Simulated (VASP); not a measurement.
# C18N in VASP: single point with LDA

Aim: the single point of C18N with LDA.

All numbers are computed with VASP 6.6.1; they aren't measurements. Logs are shortened: lines on timing, memory, paths and dates and some standing lists are left out, and cuts for length are marked.

**1. The cell of the first run**

The cell holds a slab with vacuum, 19 atoms: a = 7.398 Å, b = 7.398 Å, c = 11.000 Å, α = 90.00°, β = 90.00°, γ = 120.00°.

**2. Single point, LDA, collinear spin, ferromagnetic start**

INCAR reads:

```
SYSTEM = C18N
  PREC = Accurate
  ENCUT = 520
  EDIFF = 1E-6
  ISMEAR = 0
  SIGMA = 0.05
  LREAL = Auto
  LASPH = .True.
  NELM = 150
  ALGO = Normal
  ISIF = 2
  LWAVE = .False.
  LCHARG = .True.
  ISPIN = 2
  MAGMOM = 0 0 0 0 0 0 0 0 0 0 0 0 0 0 0 0 0 0 0.25
  LORBIT = 11
  GGA = CA
  LELF = .True.
  LVHAR = .True.
  NBANDS = 58
```

KPOINTS reads:

```
regular mesh
0
Gamma
  2 2 1
  0 0 0
```

POSCAR reads:

```
C18N
1.0
    7.3980000000      0.0000000000      0.0000000000
   -3.6990000000      6.4068560000      0.0000000000
    0.0000000000      0.0000000000     11.0000000000
C N
18 1
Direct
   -0.0014649097     -0.0069765888      0.0912700909
    0.2180194736      0.1062914478      0.0893532727
    0.0007974485      0.3380639428      0.1179240909
    0.2239322524      0.4438150319      0.0912869091
   -0.0038768151      0.6627792165      0.0832402727
    0.2191605527      0.7747890697      0.0845395455
    0.3291104375     -0.0053200821      0.0858970000
    0.5518092163      0.1062975350      0.0893657273
    0.3301466760      0.3305485561      0.0893273636
    0.5528482628      0.4421677341      0.0858040000
    0.3301901173      0.6627835868      0.0832517273
    0.5517640499      0.7740650016      0.0832396364
    0.6580257522     -0.0069787740      0.0912978182
    0.8811474634      0.0987534291      0.1179059091
    0.6639316041      0.3305533947      0.0893179091
    0.8834112533      0.4438133150      0.0912731818
    0.6627990284      0.6620646695      0.0844797273
    0.8858339433      0.7740631286      0.0832228182
    0.9409611254      1.2183888634      0.2280031818
```

Potentials or basis: VASP PAW LDA potentials, release 64 (C, N).

On the command line:

```bash
cat potpaw_LDA.64/C/POTCAR potpaw_LDA.64/N/POTCAR > POTCAR
mpirun -np 1 vasp_std > vasp.out
```

OUTCAR:

```text
SYSTEM = C18N
   PREC = Accurate
   ENCUT = 520
   EDIFF = 1E-6
   ISMEAR = 0
   LREAL = Auto
   LASPH = .True.
   NELM = 150
   ISIF = 2
   ISPIN = 2
   LORBIT = 11
   GGA = CA

 ion  position               nearest neighbor table
   1  0.999  0.993  0.091-  18 1.41   2 1.41  14 1.46
   2  0.218  0.106  0.089-   1 1.41   7 1.43   9 1.44
   3  0.001  0.338  0.118-  19 1.43   4 1.46  16 1.46  14 1.53
   4  0.224  0.444  0.091-  11 1.41   9 1.41   3 1.46
   5  0.996  0.663  0.083-  16 1.41  18 1.42   6 1.43
   6  0.219  0.775  0.085-   7 1.41  11 1.43   5 1.43
   7  0.329  0.995  0.086-   6 1.41   8 1.43   2 1.43
   8  0.552  0.106  0.089-  13 1.41   7 1.43  15 1.44
   9  0.330  0.331  0.089-   4 1.41  10 1.43   2 1.44
  10  0.553  0.442  0.086-  17 1.41  15 1.43   9 1.43
  11  0.330  0.663  0.083-   4 1.41  12 1.42   6 1.43
  12  0.552  0.774  0.083-  13 1.41  11 1.42  17 1.43
  13  0.658  0.993  0.091-  12 1.41   8 1.41  14 1.46
  14  0.881  0.099  0.118-  19 1.43  13 1.46   1 1.46   3 1.53
  15  0.664  0.331  0.089-  16 1.41  10 1.43   8 1.44
  16  0.883  0.444  0.091-   5 1.41  15 1.41   3 1.46
  17  0.663  0.662  0.084-  10 1.41  18 1.43  12 1.43
  18  0.886  0.774  0.083-   1 1.41   5 1.42  17 1.43
  19  0.941  0.218  0.228-   3 1.43  14 1.43

  LATTYP: Found a hexagonal cell.
 ALAT       =     7.3980000000
 C/A-ratio  =     1.4868883482

  Lattice vectors:

 A1 = (   7.3980000000,   0.0000000000,   0.0000000000)
 A2 = (  -3.6990000000,   6.4068560000,   0.0000000000)
 A3 = (   0.0000000000,   0.0000000000,  11.0000000000)

Analysis of symmetry for initial positions (statically):
=====================================================================
 Subroutine PRICEL returns:
 Original cell was already a primitive cell.

 Routine SETGRP: Setting up the symmetry group for a
 hexagonal supercell.

 Subroutine GETGRP returns: Found  1 space group operations
 (whereof  1 operations were pure point group operations)
 out of a pool of 24 trial point group operations.

The static configuration has the point symmetry C_1 .

Analysis of symmetry for dynamics (positions and initial velocities):
=====================================================================
 Subroutine PRICEL returns:
 Original cell was already a primitive cell.

 Routine SETGRP: Setting up the symmetry group for a
 hexagonal supercell.

 Subroutine GETGRP returns: Found  1 space group operations
[... 170 lines left out ...]

 Free energy of the ion-electron system (eV)
  ---------------------------------------------------
  ext. energy  EPLUGINS =         0.00000000
  ---------------------------------------------------
  free energy    TOTEN  =      -186.18544858 eV

  energy without entropy =     -186.17666598  energy(sigma->0) =     -186.18105728

 E-fermi :  -2.2809     XC(G=0):  -4.2148

 val. band max:       -2.2864409139   @ k =   0.5000  -0.0000   0.0000
 cond. band min:      -2.0987252374   @ k =   0.0000   0.5000   0.0000
 fundamental gap:      0.1877156765
 Fermi energy:        -2.2809316262

 spin component 1

 k-point     1 :       0.0000    0.0000    0.0000
  band No.  band energies     occupation
      1     -22.7382      1.00000
      2     -20.7613      1.00000
      3     -18.9114      1.00000
      4     -18.8672      1.00000
      5     -18.7798      1.00000
      6     -18.7521      1.00000
[... 201 lines left out ...]
     49       4.1706      0.00000
     50       4.2836      0.00000
 Fermi energy:        -2.2809316262

 spin component 2

 k-point     1 :       0.0000    0.0000    0.0000
  band No.  band energies     occupation
      1     -22.5511      1.00000
      2     -20.7082      1.00000
      3     -18.9069      1.00000
      4     -18.8556      1.00000
      5     -18.7701      1.00000
      6     -18.7489      1.00000
[... 201 lines left out ...]
     49       4.1754      0.00000
     50       4.2899      0.00000
 [bands above 50 left out]

------------------------ aborting loop because EDIFF is reached ----------------------------------------

  FORCE on cell =-STRESS in cart. coord.  units (eV):
  Direction    XX          YY          ZZ          XY          YZ          ZX
  --------------------------------------------------------------------------------------
  -------------------------------------------------------------------------------------
  Total       -4.0263594     -6.3941804      0.1531604      0.0032255      0.0049673      0.0077450
  in kB      -12.3728899    -19.6491375      0.4706577      0.0099118      0.0152645      0.0238002
  external PRESSURE =     -10.5171232 kB  Pullay stress =       0.0000000 kB

 VOLUME and BASIS-vectors are now :
 -----------------------------------------------------------------------------
  energy-cutoff  :      520.00
  volume of cell :      521.38
      direct lattice vectors                 reciprocal lattice vectors
     7.398000000  0.000000000  0.000000000     0.135171668  0.078041398  0.000000000
    -3.699000000  6.406856000  0.000000000     0.000000000  0.156082796  0.000000000
     0.000000000  0.000000000 11.000000000     0.000000000  0.000000000  0.090909091

 POSITION                                       TOTAL-FORCE (eV/Angst)
 -----------------------------------------------------------------------------------
      3.71397      6.36216      1.00397         0.002303      0.015753     -0.006379
      1.21974      0.68099      0.98289        -0.005630      0.002895      0.000286
     -1.24460      2.16593      1.29716        -0.001678      0.102146     -0.095691
      0.01498      2.84346      1.00416        -0.006099     -0.008104     -0.009616
      4.91770      4.24633      0.91564         0.005064      0.005126     -0.005840
     -1.24459      4.96396      0.92994         0.004314     -0.008853      0.002549
[... 11 lines left out ...]
      3.69014      4.95931      0.91545         0.004456     -0.010019     -0.004442
      6.15341      1.39919      2.50803         0.000617      0.000397      0.256810
 -----------------------------------------------------------------------------------
    total drift:                               -0.006976      0.006479      0.000623

  FREE ENERGIE OF THE ION-ELECTRON SYSTEM (eV)
  ---------------------------------------------------
  free  energy   TOTEN  =      -186.1854485760 eV

  energy  without entropy=     -186.1766659763  energy(sigma->0) =     -186.18105728

 total charge

# of ion       s       p       d       tot
------------------------------------------
    1        0.859   1.786   0.000   2.645
    2        0.853   1.787   0.000   2.640
    3        0.830   1.798   0.000   2.628
    4        0.859   1.786   0.000   2.645
    5        0.858   1.795   0.000   2.652
    6        0.852   1.800   0.000   2.652
[... 11 lines left out ...]
   18        0.858   1.795   0.000   2.652
   19        1.301   2.377   0.000   3.677
--------------------------------------------------
tot         16.649  34.634   0.000  51.283

 magnetization (x)

# of ion       s       p       d       tot
------------------------------------------
    1        0.003   0.007   0.000   0.010
    2       -0.000  -0.001   0.000  -0.001
    3       -0.001  -0.003   0.000  -0.004
    4        0.003   0.007   0.000   0.010
    5        0.000   0.001   0.000   0.001
    6        0.000   0.001   0.000   0.001
[... 11 lines left out ...]
   18        0.000   0.001   0.000   0.001
   19        0.007   0.311   0.000   0.318
--------------------------------------------------
tot          0.016   0.333   0.000   0.349
```

OSZICAR:

```text
N       E                     dE             d eps       ncg     rms          rms(c)
DAV:   1     0.591184229804E+03    0.59118E+03   -0.31326E+04   928   0.106E+03
DAV:   2    -0.109310475225E+03   -0.70049E+03   -0.67101E+03  1360   0.268E+02
[... 21 lines left out ...]
DAV:  24    -0.186185437247E+03   -0.10214E-04   -0.47726E-07   776   0.199E-03    0.852E-04
DAV:  25    -0.186185443897E+03   -0.66502E-05   -0.49217E-07   704   0.158E-03    0.670E-04
DAV:  26    -0.186185446349E+03   -0.24521E-05   -0.30526E-07   672   0.126E-03    0.456E-04
DAV:  27    -0.186185447387E+03   -0.10383E-05   -0.66722E-08   672   0.665E-04    0.310E-04
DAV:  28    -0.186185448471E+03   -0.10837E-05   -0.10246E-07   640   0.670E-04    0.138E-04
DAV:  29    -0.186185448576E+03   -0.10515E-06   -0.16483E-08   728   0.326E-04
   1 F= -.18618545E+03 E0= -.18618106E+03  d E =-.878260E-02  mag=     0.5000
```

stdout:

```text
POSCAR found type information on POSCAR C N
 POSCAR found :  2 types and      19 ions
 scaLAPACK will be used
 LDA part: xc-table for (Slater(with rela. corr.)+CA(PZ))
 , standard interpolation
 POSCAR, INCAR and KPOINTS ok, starting setup
 FFT: planning ... GRIDC
 FFT: planning ... GRID_SOFT
 FFT: planning ... GRID
 WAVECAR not read
 entering main loop
```

Wall time 6.7 min (1 thread of AMD EPYC 9R45 (Zen 5), shared host); peak memory 0.5 GiB.

What came out:

| Quantity | Value |
| --- | --- |
| Free energy | -186.1854 eV |
| Largest force | 0.257 eV/Å |
| Net moment | 0.50 μB per cell |
| Site moments | C +0.01, -0.00, +0.00 (each value once); N +0.32 μB |
| Valence electrons inside the program's atomic spheres | C 2.65, 2.64, 2.63 (each value once); N 3.68 |

Forces on the atoms (eV/Å):
```
C    0.002  0.016 -0.006
C   -0.006  0.003  0.000
C   -0.002  0.102 -0.096
C   -0.006 -0.008 -0.010
C    0.005  0.005 -0.006
C    0.004 -0.009  0.003
C    0.000  0.003 -0.007
C    0.002 -0.004  0.001
C   -0.005  0.005  0.002
C    0.000 -0.004  0.000
C   -0.007  0.005 -0.006
C   -0.001 -0.014 -0.007
C    0.002  0.017 -0.010
C    0.000 -0.104 -0.099
C   -0.002  0.003  0.002
C    0.009 -0.005 -0.012
C   -0.001 -0.002 -0.002
C    0.004 -0.010 -0.004
N    0.001  0.000  0.257
```

Levels at points of the mesh, in eV from the Fermi level:
Spin up:
```tsv
k point	band 36	band 37	band 38	band 39	band 40	band 41	band 42	band 43
(0.00, 0.00, 0.00)	-2.76	-0.73	-0.32	0.28	0.33	1.62	3.86	4.05
(0.50, 0.00, 0.00)	-2.20	-1.95	-1.11	-0.71	1.90	2.41	2.81	2.82
(0.00, 0.50, 0.00)	-2.20	-2.04	-0.55	-0.50	1.14	2.37	2.73	3.19
(0.50, 0.50, 0.00)	-2.20	-1.95	-1.11	-0.71	1.90	2.41	2.81	2.82
```
Spin down:
| k point | band 36 | band 37 | band 38 | band 39 | band 40 | band 41 |
| --- | --- | --- | --- | --- | --- | --- |
| (0.00, 0.00, 0.00) | -2.71 | -0.26 | -0.04 | 0.29 | 0.44 | 1.66 |
| (0.50, 0.00, 0.00) | -2.19 | -1.84 | -1.05 | -0.01 | 1.93 | 2.47 |
| (0.00, 0.50, 0.00) | -2.20 | -1.91 | -0.44 | 0.18 | 1.18 | 2.37 |
| (0.50, 0.50, 0.00) | -2.19 | -1.84 | -1.05 | -0.01 | 1.93 | 2.47 |

Caveat: the k points lie up to 0.49 Å⁻¹ apart; there is no dipole correction, which matters where the two faces differ.
